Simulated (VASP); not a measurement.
# BN2 (Fd-3m) in VASP: single point with PBEsol

Aim: the single point of BN2 with PBEsol.

Everything below comes from runs of VASP 6.6.1. Logs are shortened: lines on timing, memory, paths and dates and some standing lists are left out, and cuts for length are marked.

**1. The cell of the first run**

The structure is cubic, space group Fd-3m (No. 227). The conventional cell has a = 5.829 Å, b = 5.829 Å, c = 5.829 Å, α = 90.00°, β = 90.00°, γ = 90.00°. B (site symmetry -43m) has 12 N at 2.42 Å and 4 B at 2.52 Å within 3.2 Å. N (site symmetry -3m) has 6 N at 2.06 Å and 6 B at 2.42 Å within 2.7 Å.

**2. Single point, PBEsol**

INCAR reads:

```
ALGO = Normal
EDIFF = 1E-6
ENCUT = 600
GGA = PS
GGA_COMPAT = F
ISIF = 2
ISMEAR = 0
LASPH = T
LCHARG = T
LELF = T
LREAL = F
LVHAR = T
LWAVE = F
NBANDS = 22
NELM = 120
PREC = Accurate
SIGMA = 0.0114
```

KPOINTS reads:

```
k-points
0
Gamma
  8 8 8
```

POSCAR reads:

```
BN2
1.0
    0.0000000000      2.9146980000      2.9146980000
    2.9146980000      0.0000000000      2.9146980000
    2.9146980000      2.9146980000      0.0000000000
B N
2 4
Direct
    0.0000000000      0.0000000000      0.0000000000
    0.2500000000      0.2500000000      0.2500000000
    0.6250000000      0.6250000000      0.6250000000
    0.1250000000      0.6250000000      0.6250000000
    0.6250000000      0.6250000000      0.1250000000
    0.6250000000      0.1250000000      0.6250000000
```

Potentials or basis: VASP PAW PBE potentials, release 64 (B, N).

The run is started by

```bash
$ cat potpaw_PBE.64/B/POTCAR potpaw_PBE.64/N/POTCAR > POTCAR
$ mpirun -np 1 vasp_std > vasp.out
```

OUTCAR:

```text
EDIFF = 1E-6
   ENCUT = 600
   GGA = PS
   ISIF = 2
   ISMEAR = 0
   LASPH = T
   LREAL = F
   NELM = 120
   PREC = Accurate

 ion  position               nearest neighbor table
   1  0.000  0.000  0.000-
   2  0.250  0.250  0.250-
   3  0.625  0.625  0.625-
   4  0.125  0.625  0.625-
   5  0.625  0.625  0.125-
   6  0.625  0.125  0.625-

  LATTYP: Found a face centered cubic cell.
 ALAT       =     5.8293960000

  Lattice vectors:

 A1 = (   0.0000000000,   2.9146980000,   2.9146980000)
 A2 = (   2.9146980000,   0.0000000000,   2.9146980000)
 A3 = (   2.9146980000,   2.9146980000,   0.0000000000)

Analysis of symmetry for initial positions (statically):
=====================================================================
 Subroutine PRICEL returns:
 Original cell was already a primitive cell.

 Routine SETGRP: Setting up the symmetry group for a
 face centered cubic supercell.

 Subroutine GETGRP returns: Found 48 space group operations
 (whereof 24 operations were pure point group operations)
 out of a pool of 48 trial point group operations.

The static configuration has the point symmetry T_d .
 The point group associated with its full space group is O_h .

Analysis of symmetry for dynamics (positions and initial velocities):
=====================================================================
 Subroutine PRICEL returns:
 Original cell was already a primitive cell.

 Routine SETGRP: Setting up the symmetry group for a
 face centered cubic supercell.

 Subroutine GETGRP returns: Found 48 space group operations
 (whereof 24 operations were pure point group operations)
 out of a pool of 48 trial point group operations.

The dynamic configuration has the point symmetry T_d .
 The point group associated with its full space group is O_h .

 Subroutine INISYM returns: Found 48 space group operations
 (whereof 24 operations are pure point group operations),
 and found     1 'primitive' translations

----------------------------------------------------------------------------------------

                                     Primitive cell

  volume of cell :      49.5234

  direct lattice vectors                    reciprocal lattice vectors
[... 94 lines left out ...]
   NELM   =    120;   NELMIN=  2; NELMDL= -5     # of ELM steps
   EDIFF  = 0.1E-05   stopping-criterion for ELM
   LREAL  =      F    real-space projection
   EDIFFG = 0.1E-04   stopping-criterion for IOM
   NSW    =      0    number of steps for IOM
   IBRION =     -1    ionic relax: 0-MD 1-quasi-New 2-CG
   NFREE  =      0    steps in history (QN), initial steepest desc. (CG)
   ISIF   =      2    stress and relaxation
   ISYM   =      2    0-nonsym 1-usesym 2-fastsym
   POTIM  = 0.5000    time-step for ionic-motion
   TEBEG  =    0.0;   TEEND  =   0.0 temperature during run
   PSTRESS=    0.0 pullay stress
   NELECT =      26.0000    total number of electrons
   NUPDOWN=      -1.0000    fix difference up-down
   EMIN   =  10.00;   EMAX   =-10.00  energy-range for DOS
   EFERMI =   0.00;   METHOD = LEGACY
   ISMEAR =     0;   SIGMA  =   0.01  broadening in eV -4-tet -1-fermi 0-gaus
   EFERMI_NEDOS =   21; number of points for ismear=-14 and -15
   IALGO  =     38    algorithm
   IMIX   =      4    mixing-type and parameters
     AMIX     =   0.40;   BMIX     =  1.00
     AMIX_MAG =   1.60;   BMIX_MAG =  1.00
  volume/ion in A,a.u.               =       8.25        55.70
  Fermi-wavevector in a.u.,A,eV,Ry     =   1.320674  2.495713 23.731017  1.744181
  Thomas-Fermi vector in A             =   2.450483
   LORBIT       =      0    0 simple, 1 ext, 2 COOP (PROOUT), +10 PAW based schemes
   GGA     = PS    functional components
   LHFCALC =     F    Hartree Fock is set to
   AEXX    =    0.0000 exact exchange contribution
   IVDW    =     0    specifies the selected vdW correction
   LEPSILON=     F    determine dielectric tensor
   LRPA    =     F    only Hartree local field effects (RPA)
 non-spin polarized calculation
 Gauss-broadening in eV      SIGMA  =   0.01
  energy-cutoff  :      600.00
  volume of cell :       49.52
 maximum number of plane-waves:      1676
 NGX is ok and might be reduce to    36

 number of electron      26.0000001 magnetization

 Free energy of the ion-electron system (eV)
  ---------------------------------------------------
  ext. energy  EPLUGINS =         0.00000000
  ---------------------------------------------------
  free energy    TOTEN  =       -26.95034302 eV

  energy without entropy =      -26.94979177  energy(sigma->0) =      -26.95006740

 E-fermi :   5.4631     XC(G=0): -12.1029

 val. band max:        5.4290453581   @ k =  -0.3750   0.5000   0.1250
 cond. band min:       5.4645505064   @ k =   0.3750   0.1250   0.0000
 fundamental gap:      0.0355051482
 Fermi energy:         5.4631052028

 k-point     1 :       0.0000    0.0000    0.0000
  band No.  band energies     occupation
      1     -13.9857      2.00000
      2      -6.2186      2.00000
      3      -6.2186      2.00000
      4      -6.2186      2.00000
      5      -3.6116      2.00000
      6      -1.1353      2.00000
[... 589 lines left out ...]
     21       9.8808      0.00000
     22      10.4159      0.00000

 [... further k-points ...]

------------------------ aborting loop because EDIFF is reached ----------------------------------------

  FORCE on cell =-STRESS in cart. coord.  units (eV):
  Direction    XX          YY          ZZ          XY          YZ          ZX
  --------------------------------------------------------------------------------------
  -------------------------------------------------------------------------------------
  Total       -2.7918856     -2.7918856     -2.7918856     -0.0000000      0.0000000     -0.0000000
  in kB      -90.3228255    -90.3228255    -90.3228255     -0.0000000      0.0000000     -0.0000000
  external PRESSURE =     -90.3228255 kB  Pullay stress =       0.0000000 kB

 VOLUME and BASIS-vectors are now :
 -----------------------------------------------------------------------------
  energy-cutoff  :      600.00
  volume of cell :       49.52
      direct lattice vectors                 reciprocal lattice vectors
     0.000000000  2.914698000  2.914698000    -0.171544359  0.171544359  0.171544359
     2.914698000  0.000000000  2.914698000     0.171544359 -0.171544359  0.171544359
     2.914698000  2.914698000  0.000000000     0.171544359  0.171544359 -0.171544359

 POSITION                                       TOTAL-FORCE (eV/Angst)
 -----------------------------------------------------------------------------------
      0.00000      0.00000      0.00000         0.000000      0.000000      0.000000
      1.45735      1.45735      1.45735        -0.000000     -0.000000     -0.000000
      3.64337      3.64337      3.64337        -0.000000     -0.000000     -0.000000
      3.64337      2.18602      2.18602        -0.000000     -0.000000     -0.000000
      2.18602      2.18602      3.64337        -0.000000     -0.000000     -0.000000
      2.18602      3.64337      2.18602        -0.000000     -0.000000     -0.000000
 -----------------------------------------------------------------------------------
    total drift:                                0.000000      0.000000      0.000000

  FREE ENERGIE OF THE ION-ELECTRON SYSTEM (eV)
  ---------------------------------------------------
  free  energy   TOTEN  =       -26.9503430205 eV

  energy  without entropy=      -26.9497917722  energy(sigma->0) =      -26.95006740
```

stdout:

```text
POSCAR found type information on POSCAR B N
 POSCAR found :  2 types and       6 ions
 scaLAPACK will be used
 -----------------------------------------------------------------------------
|                                                                             |
|                                                                             |
|     You enforced a specific xc type in the INCAR file but a different       |
|     I HOPE YOU KNOW WHAT YOU ARE DOING!                                     |
|                                                                             |
 -----------------------------------------------------------------------------

 LDA part: xc-table for (Slater+PW92), standard interpolation
 POSCAR, INCAR and KPOINTS ok, starting setup
 FFT: planning ... GRIDC
 FFT: planning ... GRID_SOFT
 FFT: planning ... GRID
 WAVECAR not read
 entering main loop
```

Wall time 75 s (1 thread of Intel Xeon 8481C, shared host); peak memory 0.2 GiB.

What came out:

```
Free energy            : -26.9503 eV
Pressure               : -9.0 GPa
Band gap on the k mesh : zero (bands 13 and 14 overlap by 2.21 eV)
```

Levels at points of the mesh, in eV from the Fermi level:
```tsv
k point	band 9	band 10	band 11	band 12	band 13	band 14	band 15	band 16	band 17	band 18
(0.00, 0.00, 0.00)	-5.53	-3.93	-3.93	-0.30	-0.30	-0.30	-0.05	2.52	2.52	2.52
(0.50, 0.00, 0.00)	-3.53	-2.26	-2.26	-1.58	-1.58	-1.03	1.12	2.57	2.73	2.85
(0.50, 0.50, 0.00)	-2.41	-2.41	-1.25	-1.25	-1.20	-1.20	1.08	1.08	3.40	3.40
```

Caveat: the cell stands under tension; the PAW data sets were made with another functional, which shifts forces and pressure a little.

The gap in the log of VASP goes by the Fermi energy; the results here count the filled bands.